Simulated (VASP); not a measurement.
# Al3Cu2 (P-6m2) in VASP: single point with PBE

Aim: the single point of Al3Cu2 with PBE.

Program: VASP 6.6.1. These are calculated values, not measurements. Logs are shortened: lines on timing, memory, paths and dates and some standing lists are left out, and cuts for length are marked.

## Step 1: The cell of the first run

The structure is hexagonal, space group P-6m2 (No. 187). Conventional cell: a = 2.763 Å, b = 2.763 Å, c = 21.901 Å, α = 90.00°, β = 90.00°, γ = 120.00°. Al (site symmetry 3m) has 6 Cu at 2.71 Å and 6 Al at 2.76 Å within 3.6 Å. Al (site symmetry 3m) has 9 Al at 2.71 to 2.76 Å and 3 Cu at 2.71 Å within 3.6 Å. Al (site symmetry -6m2) has 6 Cu at 2.71 Å and 6 Al at 2.76 Å within 3.6 Å. Within 3.6 Å of Al (site symmetry -6m2) lie 12 Al at 2.71 to 2.76 Å. Cu (site symmetry 3m) has 6 Al at 2.71 Å and 6 Cu at 2.76 Å within 3.6 Å. Cu (site symmetry 3m) has 6 Al at 2.71 Å and 6 Cu at 2.76 Å within 3.6 Å.

## Step 2: Single point, PBE

Contents of INCAR:

```
SYSTEM = Al3Cu2
PREC     = Accurate       ! precision mode
ENCUT    = 520            ! plane-wave cutoff, eV
EDIFF    = 1E-7           ! SCF threshold, eV
ISMEAR   = 0              ! smearing method
SIGMA    = 0.1            ! smearing width, eV
LREAL    = .FALSE.        ! projectors in reciprocal space
LASPH    = .TRUE.         ! aspherical terms in the spheres
NELM     = 60             ! most SCF steps
ALGO     = Fast           ! electronic algorithm
ISIF     = 2              ! what is computed and relaxed
LWAVE    = .FALSE.        ! write WAVECAR
LCHARG   = .FALSE.        ! write CHGCAR
GGA      = PE             ! functional
NBANDS   = 42             ! bands
```

Contents of KPOINTS:

```
Automatic mesh
0
G
  6 6 1
  0 0 0
```

Contents of POSCAR:

```
Al3Cu2
1.0
    2.7632697600      0.0000000000      0.0000000000
   -1.3816348800      2.3930618100      0.0000000000
    0.0000000000      0.0000000000     21.9012277500
Al Cu
6 4
Direct
    0.6666666700      0.3333333300      0.7000000000
    0.6666666700      0.3333333300      0.9000000000
    0.6666666700      0.3333333300      0.1000000000
    0.6666666700      0.3333333300      0.3000000000
    0.6666666700      0.3333333300      0.5000000000
    0.3333333300      0.6666666700      0.0000000000
    0.3333333300      0.6666666700      0.6000000000
    0.3333333300      0.6666666700      0.8000000000
    0.3333333300      0.6666666700      0.2000000000
    0.3333333300      0.6666666700      0.4000000000
```

Potentials or basis: VASP PAW PBE potentials, release 64 (Al, Cu).

On the command line:

```bash
$ cat potpaw_PBE.64/Al/POTCAR potpaw_PBE.64/Cu/POTCAR > POTCAR
$ mpirun -np 1 vasp_std > vasp.out
```

OUTCAR:

```text
SYSTEM = Al3Cu2
   PREC = Accurate
   ENCUT = 520
   EDIFF = 1E-7
   ISMEAR = 0
   LREAL = .FALSE.
   LASPH = .TRUE.
   NELM = 60
   ISIF = 2
   GGA = PE

 ion  position               nearest neighbor table
   1  0.667  0.333  0.700-   8 2.71   7 2.71   8 2.71   7 2.71   8 2.71   7 2.71
   2  0.667  0.333  0.900-   6 2.71   8 2.71   6 2.71   8 2.71   6 2.71   8 2.71
   3  0.667  0.333  0.100-   6 2.71   9 2.71   6 2.71   9 2.71   6 2.71   9 2.71
   4  0.667  0.333  0.300-   9 2.71  10 2.71   9 2.71  10 2.71   9 2.71  10 2.71
   5  0.667  0.333  0.500-   7 2.71  10 2.71   7 2.71  10 2.71   7 2.71  10 2.71
   6  0.333  0.667  0.000-   2 2.71   3 2.71   2 2.71   3 2.71   2 2.71   3 2.71
   7  0.333  0.667  0.600-   1 2.71   5 2.71   1 2.71   5 2.71   1 2.71   5 2.71
   8  0.333  0.667  0.800-   1 2.71   2 2.71   1 2.71   2 2.71   1 2.71   2 2.71
   9  0.333  0.667  0.200-   4 2.71   3 2.71   4 2.71   3 2.71   4 2.71   3 2.71
  10  0.333  0.667  0.400-   4 2.71   5 2.71   4 2.71   5 2.71   4 2.71   5 2.71

  LATTYP: Found a hexagonal cell.
 ALAT       =     2.7632697600
 C/A-ratio  =     7.9258377401

  Lattice vectors:

 A1 = (   2.7632697600,   0.0000000000,   0.0000000000)
 A2 = (  -1.3816348800,   2.3930618100,   0.0000000000)
 A3 = (   0.0000000000,   0.0000000000,  21.9012277500)

Analysis of symmetry for initial positions (statically):
=====================================================================
 Subroutine PRICEL returns:
 Original cell was already a primitive cell.

 Routine SETGRP: Setting up the symmetry group for a
 hexagonal supercell.

 Subroutine GETGRP returns: Found 12 space group operations
 (whereof 12 operations were pure point group operations)
 out of a pool of 24 trial point group operations.

The static configuration has the point symmetry D_3h.

Analysis of symmetry for dynamics (positions and initial velocities):
=====================================================================
 Subroutine PRICEL returns:
 Original cell was already a primitive cell.

 Routine SETGRP: Setting up the symmetry group for a
 hexagonal supercell.

 Subroutine GETGRP returns: Found 12 space group operations
 (whereof 12 operations were pure point group operations)
 out of a pool of 24 trial point group operations.

The dynamic configuration has the point symmetry D_3h.

 Subroutine INISYM returns: Found 12 space group operations
 (whereof 12 operations are pure point group operations),
 and found     1 'primitive' translations

----------------------------------------------------------------------------------------

                                     Primitive cell

  volume of cell :     144.8257

  direct lattice vectors                    reciprocal lattice vectors
     2.763269760  0.000000000  0.000000000     0.361890111  0.208937353  0.000000000
    -1.381634880  2.393061810  0.000000000     0.000000000  0.417874706  0.000000000
     0.000000000  0.000000000 21.901227750     0.000000000  0.000000000  0.045659541

  length of vectors
     2.763269760  2.763269760 21.901227750     0.417874706  0.417874706  0.045659541

  position of ions in fractional coordinates (direct lattice)
     0.666666670  0.333333330  0.700000000
     0.666666670  0.333333330  0.900000000
     0.666666670  0.333333330  0.100000000
     0.666666670  0.333333330  0.300000000
     0.666666670  0.333333330  0.500000000
     0.333333330  0.666666670  0.000000000
     0.333333330  0.666666670  0.600000000
     0.333333330  0.666666670  0.800000000
     0.333333330  0.666666670  0.200000000
     0.333333330  0.666666670  0.400000000

  ion indices of the primitive-cell ions
   primitive index   ion index
                 1           1
                 2           2
                 3           3
                 4           4
                 5           5
                 6           6
                 7           7
                 8           8
                 9           9
                10          10

----------------------------------------------------------------------------------------

 KPOINTS: Automatic mesh

Automatic generation of k-mesh.
 Grid dimensions read from file:
 generate k-points for:    6    6    1

 Generating k-lattice:

  Cartesian coordinates                     Fractional coordinates (reciprocal lattice)
     0.060315018  0.034822892  0.000000000     0.166666667 -0.000000000  0.000000000
     0.000000000  0.069645784  0.000000000     0.000000000  0.166666667  0.000000000
     0.000000000  0.000000000  0.045659541     0.000000000  0.000000000  1.000000000

  Length of vectors
     0.069645784  0.069645784  0.045659541

  Shift w.r.t. Gamma in fractional coordinates (k-lattice)
     0.000000000  0.000000000  0.000000000

 Subroutine IBZKPT returns following result:
 ===========================================

 Found      7 irreducible k-points:

 Following reciprocal coordinates:
            Coordinates               Weight
  0.000000  0.000000  0.000000      1.000000
  0.166667  0.000000  0.000000      6.000000
  0.333333 -0.000000  0.000000      6.000000
  0.500000  0.000000  0.000000      3.000000
  0.166667  0.166667  0.000000      6.000000
  0.333333  0.166667  0.000000     12.000000
  0.333333  0.333333  0.000000      2.000000
   k-points           NKPTS =      7   k-points in BZ     NKDIM =      7   number of bands    NBANDS=     42
   number of dos      NEDOS =    301   number of ions     NIONS =     10
   total plane-waves  NPLWV =  96768
   dimension x,y,z NGX =    24 NGY =   24 NGZ =  168
   dimension x,y,z NGXF=    48 NGYF=   48 NGZF=  336
   ions per type =               6   4
   NGX,Y,Z   is equivalent  to a cutoff of  14.44, 14.44, 12.75 a.u.
   NGXF,Y,Z  is equivalent  to a cutoff of  28.88, 28.88, 25.50 a.u.
 SYSTEM =  Al3Cu2
   PREC   = accura    normal or accurate (medium, high low for compatibility)
   ISTART =      0    job   : 0-new  1-cont  2-samecut
   ICHARG =      2    charge: 1-file 2-atom 10-const
   ISPIN  =      1    spin polarized calculation?
   LNONCOLLINEAR =      F non collinear calculations
   LSORBIT =      F    spin-orbit coupling
   LASPH  =      T    aspherical Exc in radial PAW
   ENCUT  =  520.0 eV  38.22 Ry    6.18 a.u.   5.14  5.14 40.72*2*pi/ulx,y,z
   NELM   =     60;   NELMIN=  2; NELMDL= -5     # of ELM steps
   EDIFF  = 0.1E-06   stopping-criterion for ELM
   LREAL  =      F    real-space projection
   EDIFFG = 0.1E-05   stopping-criterion for IOM
   NSW    =      0    number of steps for IOM
   IBRION =     -1    ionic relax: 0-MD 1-quasi-New 2-CG
   NFREE  =      0    steps in history (QN), initial steepest desc. (CG)
   ISIF   =      2    stress and relaxation
   ISYM   =      2    0-nonsym 1-usesym 2-fastsym
   POTIM  = 0.5000    time-step for ionic-motion
   TEBEG  =    0.0;   TEEND  =   0.0 temperature during run
   PSTRESS=    0.0 pullay stress
   NELECT =      62.0000    total number of electrons
   NUPDOWN=      -1.0000    fix difference up-down
   EMIN   =  10.00;   EMAX   =-10.00  energy-range for DOS
   EFERMI =   0.00;   METHOD = LEGACY
   ISMEAR =     0;   SIGMA  =   0.10  broadening in eV -4-tet -1-fermi 0-gaus
   EFERMI_NEDOS =   21; number of points for ismear=-14 and -15
   IALGO  =     68    algorithm
   IMIX   =      4    mixing-type and parameters
     AMIX     =   0.40;   BMIX     =  1.00
     AMIX_MAG =   1.60;   BMIX_MAG =  1.00
  volume/ion in A,a.u.               =      14.48        97.73
  Fermi-wavevector in a.u.,A,eV,Ry     =   1.233834  2.331609 20.712790  1.522347
  Thomas-Fermi vector in A             =   2.368549
   LORBIT       =      0    0 simple, 1 ext, 2 COOP (PROOUT), +10 PAW based schemes
   GGA     = PE    functional components
   LHFCALC =     F    Hartree Fock is set to
   AEXX    =    0.0000 exact exchange contribution
   IVDW    =     0    specifies the selected vdW correction
   LEPSILON=     F    determine dielectric tensor
   LRPA    =     F    only Hartree local field effects (RPA)
 non-spin polarized calculation
 RMM-DIIS sequential band-by-band and
 Gauss-broadening in eV      SIGMA  =   0.10
  energy-cutoff  :      520.00
  volume of cell :      144.83
 maximum number of plane-waves:      3919
 NGX is ok and might be reduce to    24
   NGX = 11   NGY = 11   NGZ = 81

 number of electron      61.9999988 magnetization

 Free energy of the ion-electron system (eV)
  ---------------------------------------------------
  ext. energy  EPLUGINS =         0.00000000
  ---------------------------------------------------
  free energy    TOTEN  =       -37.74769552 eV

  energy without entropy =      -37.73491469  energy(sigma->0) =      -37.74130510

 E-fermi :   7.9820     XC(G=0): -11.0598

 val. band max:        7.7785903151   @ k =   0.3333  -0.0000   0.0000
 cond. band min:       8.0535957832   @ k =   0.3333   0.1667   0.0000
 fundamental gap:      0.2750054681
 Fermi energy:         7.9820354986

 k-point     1 :       0.0000    0.0000    0.0000
  band No.  band energies     occupation
      1      -3.3977      2.00000
      2      -2.4526      2.00000
      3      -2.3505      2.00000
      4      -1.7170      2.00000
      5      -1.6478      2.00000
      6       0.0624      2.00000
[... 34 lines left out ...]
     41      20.0117      0.00000
     42      20.8390      0.00000

 k-point     2 :       0.1667    0.0000    0.0000
  band No.  band energies     occupation
      1      -2.6850      2.00000
      2      -1.7363      2.00000
      3      -1.6364      2.00000
      4      -1.0258      2.00000
      5      -0.9613      2.00000
      6       0.7448      2.00000
[... 34 lines left out ...]
     41      16.9029      0.00000
     42      17.1557      0.00000

 k-point     3 :       0.3333   -0.0000    0.0000
  band No.  band energies     occupation
      1      -0.5788      2.00000
      2       0.3303      2.00000
      3       0.4267      2.00000
      4       0.9697      2.00000
      5       0.9902      2.00000
      6       2.5806      2.00000
[... 34 lines left out ...]
     41      14.2610      0.00000
     42      14.3009      0.00000

 k-point     4 :       0.5000    0.0000    0.0000
  band No.  band energies     occupation
      1       2.6103      2.00000
      2       2.7496      2.00000
      3       2.8998      2.00000
      4       2.9055      2.00000
      5       3.1161      2.00000
      6       3.1944      2.00000
[... 34 lines left out ...]
     41      12.4435      0.00000
     42      12.8958      0.00000

 k-point     5 :       0.1667    0.1667    0.0000
  band No.  band energies     occupation
      1      -1.2751      2.00000
      2      -0.3402      2.00000
      3      -0.2432      2.00000
      4       0.3218      2.00000
      5       0.3641      2.00000
      6       2.0309      2.00000
[... 34 lines left out ...]
     41      13.4574      0.00000
     42      13.5941      0.00000

 k-point     6 :       0.3333    0.1667    0.0000
  band No.  band energies     occupation
      1       1.4678      2.00000
      2       2.1916      2.00000
      3       2.2830      2.00000
      4       2.6382      2.00000
      5       2.7360      2.00000
      6       3.7271      2.00000
[... 34 lines left out ...]
     41      11.6880      0.00000
     42      11.7036      0.00000

 k-point     7 :       0.3333    0.3333    0.0000
  band No.  band energies     occupation
      1       3.8999      2.00000
      2       3.9770      2.00000
      3       3.9774      2.00000
      4       4.0130      2.00000
      5       4.0424      2.00000
      6       4.0711      2.00000
[... 34 lines left out ...]
     41      10.5443      0.00000
     42      11.2591      0.00000

------------------------ aborting loop because EDIFF is reached ----------------------------------------

  FORCE on cell =-STRESS in cart. coord.  units (eV):
  Direction    XX          YY          ZZ          XY          YZ          ZX
  --------------------------------------------------------------------------------------
  -------------------------------------------------------------------------------------
  Total        1.8730588      1.8730588     -7.0102660      0.0000000      0.0000000     -0.0000000
  in kB       20.7212679     20.7212679    -77.5531454      0.0000000      0.0000000     -0.0000000
  external PRESSURE =     -12.0368699 kB  Pullay stress =       0.0000000 kB

 VOLUME and BASIS-vectors are now :
 -----------------------------------------------------------------------------
  energy-cutoff  :      520.00
  volume of cell :      144.83
      direct lattice vectors                 reciprocal lattice vectors
     2.763269760  0.000000000  0.000000000     0.361890111  0.208937353  0.000000000
    -1.381634880  2.393061810  0.000000000     0.000000000  0.417874706  0.000000000
     0.000000000  0.000000000 21.901227750     0.000000000  0.000000000  0.045659541

 POSITION                                       TOTAL-FORCE (eV/Angst)
 -----------------------------------------------------------------------------------
      1.38163      0.79769     15.33086         0.000000      0.000000     -0.007753
      1.38163      0.79769     19.71110         0.000000     -0.000000     -0.837287
      1.38163      0.79769      2.19012         0.000000     -0.000000      0.837287
      1.38163      0.79769      6.57037         0.000000      0.000000      0.007753
      1.38163      0.79769     10.95061         0.000000     -0.000000     -0.000000
     -0.00000      1.59537      0.00000         0.000000     -0.000000     -0.000000
     -0.00000      1.59537     13.14074        -0.000000     -0.000000     -0.020229
     -0.00000      1.59537     17.52098         0.000000     -0.000000     -0.124700
     -0.00000      1.59537      4.38025         0.000000     -0.000000      0.124700
     -0.00000      1.59537      8.76049        -0.000000     -0.000000      0.020229
 -----------------------------------------------------------------------------------
    total drift:                                0.000011     -0.000006      0.000000

  FREE ENERGIE OF THE ION-ELECTRON SYSTEM (eV)
  ---------------------------------------------------
  free  energy   TOTEN  =       -37.7476955164 eV

  energy  without entropy=      -37.7349146905  energy(sigma->0) =      -37.74130510
```

Wall time 90 s (1 thread of AMD EPYC 7R13 (Zen 3), shared host); peak memory 0.27 GiB.

Results:

| Quantity | Value |
| --- | --- |
| Free energy | -37.7477 eV |
| Pressure | -1.2 GPa |
| Largest force | 0.837 eV/Å |
| Band gap on the k mesh | zero (band 31 reaches 8.24 eV, above the bottom of band 32 at 7.46 eV) |

Forces on the atoms (eV/Å):
```
Al   0.000  0.000 -0.008
Al   0.000  0.000 -0.837
Al   0.000  0.000  0.837
Al   0.000  0.000  0.008
Al   0.000  0.000  0.000
Al   0.000  0.000  0.000
Cu   0.000  0.000 -0.020
Cu   0.000  0.000 -0.125
Cu   0.000  0.000  0.125
Cu   0.000  0.000  0.020
```

Levels at points of the mesh, in eV from the Fermi level:
```tsv
k point	band 27	band 28	band 29	band 30	band 31	band 32	band 33	band 34	band 35	band 36
(0.00, 0.00, 0.00)	-2.80	-2.80	-2.80	-2.80	-1.21	1.03	1.39	4.70	4.72	8.62
(0.50, 0.00, 0.00)	-2.26	-2.19	-1.83	-1.57	-0.87	-0.52	-0.23	1.04	1.36	1.56
```

Caveat: the k points lie up to 0.44 Å⁻¹ apart.
